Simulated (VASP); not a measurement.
# MoS2 (C2/m) in VASP: a series of runs

The runs below take MoS2 through single point, with PBE+D3(BJ).

Program: VASP 6.6.1. These are calculated values, not measurements. Logs are shortened: lines on timing, memory, paths and dates and some standing lists are left out, and cuts for length are marked.

## Step 1: The cell of the first run

It takes space group C2/m (No. 12, monoclinic). The conventional cell has a = 5.239 Å, b = 3.134 Å, c = 6.206 Å, α = 90.00°, β = 106.34°, γ = 90.00°. Mo (site symmetry 2/m) has 6 S at 2.38 to 2.42 Å and 6 Mo at 3.05 to 3.13 Å within 3.2 Å. S (site symmetry m) has 3 Mo at 2.38 to 2.42 Å and 9 S at 3.05 to 3.33 Å within 3.4 Å.

## Step 2: Single point, PBE+D3(BJ) (atoms displaced along a vibrational mode, the cell strained)

The input, INCAR:

```
SYSTEM = MoS2
ALGO     = Normal         ! electronic algorithm
EDIFF    = 1E-6           ! SCF threshold, eV
ENCUT    = 520            ! plane-wave cutoff, eV
GGA      = PE             ! functional
ISIF     = 2              ! what is computed and relaxed
ISMEAR   = 0              ! smearing method
IVDW     = 12             ! dispersion correction
LASPH    = .True.         ! aspherical terms in the spheres
LCHARG   = .False.        ! write CHGCAR
LREAL    = .False.        ! projectors in reciprocal space
LWAVE    = .False.        ! write WAVECAR
NBANDS   = 20             ! bands
NELM     = 80             ! most SCF steps
PREC     = Accurate       ! precision mode
SIGMA    = 0.15           ! smearing width, eV
```

The input, KPOINTS:

```
k-points
0
Gamma
  15 15 15
  0 0 0
```

The input, POSCAR:

```
MoS2
1.0
    1.5671157387      0.8731075793      5.9549887142
   -1.5671157387      0.8731075793      5.9549887142
    0.0000000000     -1.7462151586      5.9549887142
Mo S
1 2
Direct
    0.0000000000      0.0000000000      0.0000000000
    0.7439364130      0.7439364130      0.7812385173
    0.2560635870      0.2560635870      0.2187614827
```

Potentials or basis: VASP PAW PBE potentials, release 64 (Mo_sv, S).

Launch:

```bash
$ cat potpaw_PBE.64/Mo_sv/POTCAR potpaw_PBE.64/S/POTCAR > POTCAR
$ mpirun -np 1 vasp_std > vasp.out
```

OUTCAR:

```text
SYSTEM = MoS2
   EDIFF = 1E-6
   ENCUT = 520
   GGA = PE
   ISIF = 2
   ISMEAR = 0
   IVDW = 12
   LASPH = .True.
   LREAL = .False.
   NELM = 80
   PREC = Accurate
 IVDW          = 12

 ion  position               nearest neighbor table
   1  0.000  0.000  0.000-   2 2.38   2 2.38   3 2.38   3 2.38   2 2.42   3 2.42
   2  0.744  0.744  0.781-   1 2.38   1 2.38   1 2.42
   3  0.256  0.256  0.219-   1 2.38   1 2.38   1 2.42

  LATTYP: Found a base centered monoclinic cell.
 ALAT       =     5.2386454758
 B/A-ratio  =     0.5982904344
 C/A-ratio  =     1.1846069602
 COS(beta)  =    -0.2813872825

  Lattice vectors:

 A1 = (   1.5671157387,   2.6193227379,   0.0000000000)
 A2 = (  -1.5671157387,   2.6193227379,   0.0000000000)
 A3 = (   0.0000000000,  -1.7462151586,   5.9549887142)

Analysis of symmetry for initial positions (statically):
=====================================================================
 Subroutine PRICEL returns:
 Original cell was already a primitive cell.

 Routine SETGRP: Setting up the symmetry group for a
 base centered monoclinic supercell.

 Subroutine GETGRP returns: Found  4 space group operations
 (whereof  4 operations were pure point group operations)
 out of a pool of  4 trial point group operations.

The static configuration has the point symmetry C_2h.

Analysis of symmetry for dynamics (positions and initial velocities):
=====================================================================
 Subroutine PRICEL returns:
 Original cell was already a primitive cell.

 Routine SETGRP: Setting up the symmetry group for a
 base centered monoclinic supercell.

 Subroutine GETGRP returns: Found  4 space group operations
 (whereof  4 operations were pure point group operations)
 out of a pool of  4 trial point group operations.

The dynamic configuration has the point symmetry C_2h.

 Subroutine INISYM returns: Found  4 space group operations
 (whereof  4 operations are pure point group operations),
 and found     1 'primitive' translations

----------------------------------------------------------------------------------------

                                     Primitive cell

  volume of cell :      48.8879

  direct lattice vectors                    reciprocal lattice vectors
     1.567115739  0.873107579  5.954988714     0.319057481  0.190889039  0.055975477
    -1.567115739  0.873107579  5.954988714    -0.319057481  0.190889039  0.055975477
     0.000000000 -1.746215159  5.954988714     0.000000000 -0.381778078  0.055975477

  length of vectors
     6.219329479  6.219329479  6.205735892     0.375991430  0.375991430  0.385859760

  position of ions in fractional coordinates (direct lattice)
     0.000000000  0.000000000  0.000000000
     0.743936413  0.743936413  0.781238517
     0.256063587  0.256063587  0.218761483

  ion indices of the primitive-cell ions
   primitive index   ion index
                 1           1
                 2           2
                 3           3

----------------------------------------------------------------------------------------

 KPOINTS: k-points

Automatic generation of k-mesh.
 Grid dimensions read from file:
 generate k-points for:   15   15   15

 Generating k-lattice:

  Cartesian coordinates                     Fractional coordinates (reciprocal lattice)
     0.021270499  0.012725936  0.003731698     0.066666667  0.000000000  0.000000000
    -0.021270499  0.012725936  0.003731698     0.000000000  0.066666667  0.000000000
     0.000000000 -0.025451872  0.003731698     0.000000000  0.000000000  0.066666667

  Length of vectors
     0.025066095  0.025066095  0.025723984

  Shift w.r.t. Gamma in fractional coordinates (k-lattice)
     0.000000000  0.000000000  0.000000000

 Subroutine IBZKPT returns following result:
 ===========================================

 Found    904 irreducible k-points:

 Following reciprocal coordinates:
            Coordinates               Weight
  0.000000  0.000000  0.000000      1.000000
  0.066667  0.000000  0.000000      4.000000
  0.133333 -0.000000  0.000000      4.000000
  0.200000  0.000000  0.000000      4.000000
  0.266667 -0.000000  0.000000      4.000000
  0.333333 -0.000000  0.000000      4.000000
[... 16 lines left out ...]
  0.133333  0.133333  0.000000      2.000000
  0.200000  0.133333  0.000000      4.000000
 [... further k-points ...]
   k-points           NKPTS =    904   k-points in BZ     NKDIM =    904   number of bands    NBANDS=     20
   number of dos      NEDOS =    301   number of ions     NIONS =      3
   total plane-waves  NPLWV = 110592
   dimension x,y,z NGX =    48 NGY =   48 NGZ =   48
   dimension x,y,z NGXF=    96 NGYF=   96 NGZF=   96
   ions per type =               1   2
   NGX,Y,Z   is equivalent  to a cutoff of  12.83, 12.83, 12.86 a.u.
   NGXF,Y,Z  is equivalent  to a cutoff of  25.66, 25.66, 25.72 a.u.
 SYSTEM =  MoS2
   PREC   = accura    normal or accurate (medium, high low for compatibility)
   ISTART =      0    job   : 0-new  1-cont  2-samecut
   ICHARG =      2    charge: 1-file 2-atom 10-const
   ISPIN  =      1    spin polarized calculation?
   LNONCOLLINEAR =      F non collinear calculations
   LSORBIT =      F    spin-orbit coupling
   LASPH  =      T    aspherical Exc in radial PAW
   ENCUT  =  520.0 eV  38.22 Ry    6.18 a.u.  11.56 11.56 11.54*2*pi/ulx,y,z
   NELM   =     80;   NELMIN=  2; NELMDL= -5     # of ELM steps
   EDIFF  = 0.1E-05   stopping-criterion for ELM
   LREAL  =      F    real-space projection
   EDIFFG = 0.1E-04   stopping-criterion for IOM
   NSW    =      0    number of steps for IOM
   IBRION =     -1    ionic relax: 0-MD 1-quasi-New 2-CG
   NFREE  =      0    steps in history (QN), initial steepest desc. (CG)
   ISIF   =      2    stress and relaxation
   ISYM   =      2    0-nonsym 1-usesym 2-fastsym
   POTIM  = 0.5000    time-step for ionic-motion
   TEBEG  =    0.0;   TEEND  =   0.0 temperature during run
   PSTRESS=    0.0 pullay stress
   NELECT =      26.0000    total number of electrons
   NUPDOWN=      -1.0000    fix difference up-down
   EMIN   =  10.00;   EMAX   =-10.00  energy-range for DOS
   EFERMI =   0.00;   METHOD = LEGACY
   ISMEAR =     0;   SIGMA  =   0.15  broadening in eV -4-tet -1-fermi 0-gaus
   EFERMI_NEDOS =   21; number of points for ismear=-14 and -15
   IALGO  =     38    algorithm
   IMIX   =      4    mixing-type and parameters
     AMIX     =   0.40;   BMIX     =  1.00
     AMIX_MAG =   1.60;   BMIX_MAG =  1.00
  volume/ion in A,a.u.               =      16.30       109.97
  Fermi-wavevector in a.u.,A,eV,Ry     =   1.326373  2.506481 23.936251  1.759265
  Thomas-Fermi vector in A             =   2.455764
   LORBIT       =      0    0 simple, 1 ext, 2 COOP (PROOUT), +10 PAW based schemes
   GGA     = PE    functional components
   LHFCALC =     F    Hartree Fock is set to
   AEXX    =    0.0000 exact exchange contribution
   IVDW    =    12    specifies the selected vdW correction
   LEPSILON=     F    determine dielectric tensor
   LRPA    =     F    only Hartree local field effects (RPA)
 non-spin polarized calculation
 Gauss-broadening in eV      SIGMA  =   0.15
  energy-cutoff  :      520.00
  volume of cell :       48.89
 maximum number of plane-waves:      1336
   NGX = 23   NGY = 23   NGZ = 23

 number of electron      26.0000001 magnetization

 Free energy of the ion-electron system (eV)
  ---------------------------------------------------
  ext. energy  EPLUGINS =         0.00000000
  ---------------------------------------------------
  free energy    TOTEN  =       -20.83382390 eV

  energy without entropy =      -20.82492313  energy(sigma->0) =      -20.82937351

 E-fermi :   8.8801     XC(G=0): -11.4018

 val. band max:        8.8789654952   @ k =   0.4000   0.2667   0.0000
 cond. band min:       8.8819152982   @ k =  -0.2667  -0.4667   0.4000
 fundamental gap:      0.0029498031
 Fermi energy:         8.8801044861

 k-point     1 :       0.0000    0.0000    0.0000
  band No.  band energies     occupation
      1     -52.7696      2.00000
      2     -26.9135      2.00000
      3     -26.7290      2.00000
      4     -26.6293      2.00000
      5      -6.6151      2.00000
      6      -4.8223      2.00000
[... 12 lines left out ...]
     19      16.2744      0.00000
     20      18.2912      0.00000

 k-point     2 :       0.0667    0.0000    0.0000
  band No.  band energies     occupation
      1     -52.7672      2.00000
      2     -26.9091      2.00000
      3     -26.7464      2.00000
      4     -26.6391      2.00000
      5      -6.5361      2.00000
      6      -4.8049      2.00000
[... 12 lines left out ...]
     19      16.5211      0.00000
     20      18.1635      0.00000

 k-point     3 :       0.1333   -0.0000    0.0000
  band No.  band energies     occupation
      1     -52.7605      2.00000
      2     -26.8966      2.00000
      3     -26.8004      2.00000
      4     -26.6615      2.00000
      5      -6.3057      2.00000
      6      -4.7526      2.00000
[... 12 lines left out ...]
     19      16.9555      0.00000
     20      18.0765      0.00000

 k-point     4 :       0.2000    0.0000    0.0000
  band No.  band energies     occupation
      1     -52.7505      2.00000
      2     -26.8873      2.00000
      3     -26.8771      2.00000
      4     -26.6872      2.00000
      5      -5.9465      2.00000
      6      -4.6642      2.00000
[... 12 lines left out ...]
     19      17.2481      0.00000
     20      18.5115      0.00000

 k-point     5 :       0.2667   -0.0000    0.0000
  band No.  band energies     occupation
      1     -52.7391      2.00000
      2     -26.9875      2.00000
      3     -26.8565      2.00000
      4     -26.7127      2.00000
      5      -5.5057      2.00000
      6      -4.5314      2.00000
[... 12 lines left out ...]
     19      16.8316      0.00000
     20      18.9801      0.00000

 k-point     6 :       0.3333   -0.0000    0.0000
  band No.  band energies     occupation
      1     -52.7281      2.00000
      2     -27.0841      2.00000
      3     -26.8360      2.00000
      4     -26.7355      2.00000
      5      -5.0830      2.00000
      6      -4.3191      2.00000
[... 12 lines left out ...]
     19      16.4015      0.00000
     20      17.7181      0.00000

 k-point     7 :       0.4000   -0.0000    0.0000
  band No.  band energies     occupation
      1     -52.7195      2.00000
      2     -27.1592      2.00000
      3     -26.8200      2.00000
      4     -26.7527      2.00000
      5      -4.8135      2.00000
      6      -3.9977      2.00000
[... 12 lines left out ...]
     19      16.2658      0.00000
     20      16.6387      0.00000
[... 277 lines left out ...]
 k-point    20 :      -0.2000    0.0667   -0.0000
  band No.  band energies     occupation
      1     -52.7443      2.00000
      2     -26.9431      2.00000
      3     -26.8658      2.00000
      4     -26.7023      2.00000
      5      -5.6948      2.00000
      6      -4.6029      2.00000
[... 12 lines left out ...]
     19      17.1346      0.00000
     20      18.8327      0.00000

 k-point    21 :      -0.1333    0.0667    0.0000
  band No.  band energies     occupation
      1     -52.7549      2.00000
      2     -26.8857      2.00000
      3     -26.8552      2.00000
      4     -26.6717      2.00000
      5      -6.0980      2.00000
      6      -4.7032      2.00000
[... 12 lines left out ...]
     19      17.2577      0.00000
     20      18.2538      0.00000

 k-point    22 :      -0.0667    0.0667    0.0000
  band No.  band energies     occupation
      1     -52.7630      2.00000
      2     -26.9010      2.00000
      3     -26.7873      2.00000
      4     -26.6474      2.00000
      5      -6.3885      2.00000
      6      -4.7701      2.00000
[... 12 lines left out ...]
     19      16.8408      0.00000
     20      18.0015      0.00000

 k-point    23 :       0.1333    0.1333    0.0000
  band No.  band energies     occupation
      1     -52.7591      2.00000
      2     -26.8952      2.00000
      3     -26.7519      2.00000
      4     -26.7209      2.00000
      5      -6.2727      2.00000
      6      -4.7584      2.00000
[... 12 lines left out ...]
     19      17.0267      0.00000
     20      18.3956      0.00000

 k-point    24 :       0.2000    0.1333    0.0000
  band No.  band energies     occupation
      1     -52.7524      2.00000
      2     -26.8832      2.00000
      3     -26.8081      2.00000
      4     -26.7384      2.00000
      5      -6.0357      2.00000
      6      -4.7081      2.00000
[... 12 lines left out ...]
     19      17.1707      0.00000
     20      18.4063      0.00000

 [... further k-points ...]

------------------------ aborting loop because EDIFF is reached ----------------------------------------

 Edisp (eV)   -1.39906

 E8    (eV) :    -0.5646

  FORCE on cell =-STRESS in cart. coord.  units (eV):
  Direction    XX          YY          ZZ          XY          YZ          ZX
  --------------------------------------------------------------------------------------
  -------------------------------------------------------------------------------------
  Total       1.12228     2.50704     1.40064     0.00000     1.10922     0.00000
  in kB      36.77976    82.16194    45.90259     0.00000    36.35193     0.00000
  external pressure =       54.95 kB  Pullay stress =        0.00 kB

 VOLUME and BASIS-vectors are now :
 -----------------------------------------------------------------------------
  energy-cutoff  :      520.00
  volume of cell :       48.89
      direct lattice vectors                 reciprocal lattice vectors
     1.567115739  0.873107579  5.954988714     0.319057481  0.190889039  0.055975477
    -1.567115739  0.873107579  5.954988714    -0.319057481  0.190889039  0.055975477
     0.000000000 -1.746215159  5.954988714     0.000000000 -0.381778078  0.055975477

 POSITION                                       TOTAL-FORCE (eV/Angst)
 -----------------------------------------------------------------------------------
      0.00000      0.00000      0.00000         0.000000     -0.000000      0.000000
      0.00000     -0.06514     13.51253         0.000000      0.379683      0.420402
      0.00000      0.06514      4.35243         0.000000     -0.379683     -0.420402
 -----------------------------------------------------------------------------------
    total drift:                               -0.000000      0.000000      0.000000

  FREE ENERGIE OF THE ION-ELECTRON SYSTEM (eV)
  ---------------------------------------------------
  free  energy   TOTEN  =       -22.2328853083 eV

  energy  without entropy=      -22.2239845349  energy(sigma->0) =      -22.22843492
```

Run time: 42 min. Hardware: 1 thread of Intel Xeon Platinum 8375C at 2.90GHz (Ice Lake), shared host; peak memory 0.95 GiB.

Results:

```yaml
Free_energy: -22.2329 eV
Pressure: 5.5 GPa
Largest_force: 0.566 eV/Å
Band_gap_on_the_k_mesh: zero (bands 13 and 14 overlap by 0.51 eV)
Dispersion_energy_per_atom: -0.466 eV
```

Forces in eV/Å, atoms in the order of the input:
```
Mo   0.000  0.000  0.000
S    0.000  0.380  0.420
S    0.000 -0.380 -0.420
```

Levels at points of the mesh, in eV from the Fermi level:
| k point | band 11 | band 12 | band 13 | band 14 | band 15 | band 16 |
| --- | --- | --- | --- | --- | --- | --- |
| (0.00, 0.00, 0.00) | -1.55 | -1.07 | -0.53 | 0.08 | 0.33 | 3.30 |

Caveat: the cell differs from its parent crystal (atoms displaced along a vibrational mode, the cell strained); the cell stands under pressure.

[end of part 1 of 2]
